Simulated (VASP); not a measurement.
Write the native input for VASP 6.6.1 that does the following.

```
Task                   : single point
Functional             : LDA
Potentials or basis    : VASP PAW LDA potentials, release 64 (Y_sv, Sr_sv)
Cutoff                 : 400 eV
k mesh                 : 5 × 5 × 5
Occupations            : fermi-dirac, width 0.0816 eV
Spin                   : no spin polarisation
Dipole correction      : no
Further INCAR settings : ALGO = Normal; EDIFF = 1e-06; NBANDS = 28
```

The structure of Sr3Y lies in POSCAR:

```
Sr3Y
1.0
    6.0382738514      0.0000000000      0.0000000000
    0.0000000000      6.0382738514      0.0000000000
    0.0000000000      0.0000000000      6.0382738514
Y Sr
1 3
Direct
    0.0000000000      0.0000000000      0.0000000000
    0.5000000000      0.5000000000      0.0000000000
    0.5000000000      0.0000000000      0.5000000000
    0.0000000000      0.5000000000      0.5000000000
```

The cell was generated, and may not be a known phase.

The input as run:

INCAR

```
SYSTEM = Sr3Y
PREC = Accurate ; ENCUT = 400
EDIFF = 1E-6 ; ISMEAR = -1
SIGMA = 0.0816 ; LREAL = .False.
LASPH = .True. ; NELM = 120
ALGO = Normal ; ISIF = 2
LWAVE = .False. ; LCHARG = .False.
NBANDS = 28 ; GGA_COMPAT = .False.
```

KPOINTS

```
Automatic mesh
0
Gamma
  5 5 5
  0 0 0
```

Potentials or basis: VASP PAW LDA potentials, release 64 (Y_sv, Sr_sv).

Run with:

```bash
$ cat potpaw_LDA.64/Y_sv/POTCAR potpaw_LDA.64/Sr_sv/POTCAR > POTCAR
$ mpirun -np 1 vasp_std > vasp.out
```

It gave:

```
Pressure               : -3.2 GPa
Band gap on the k mesh : zero (an odd number of electrons rules out a gap without spin polarisation)
```

Caveat: the cell stands under tension.

It took 53 s on 1 thread of Intel(R) Xeon(R) Processor (Emerald Rapids), with other jobs on the host, peak memory 0.22 GiB.
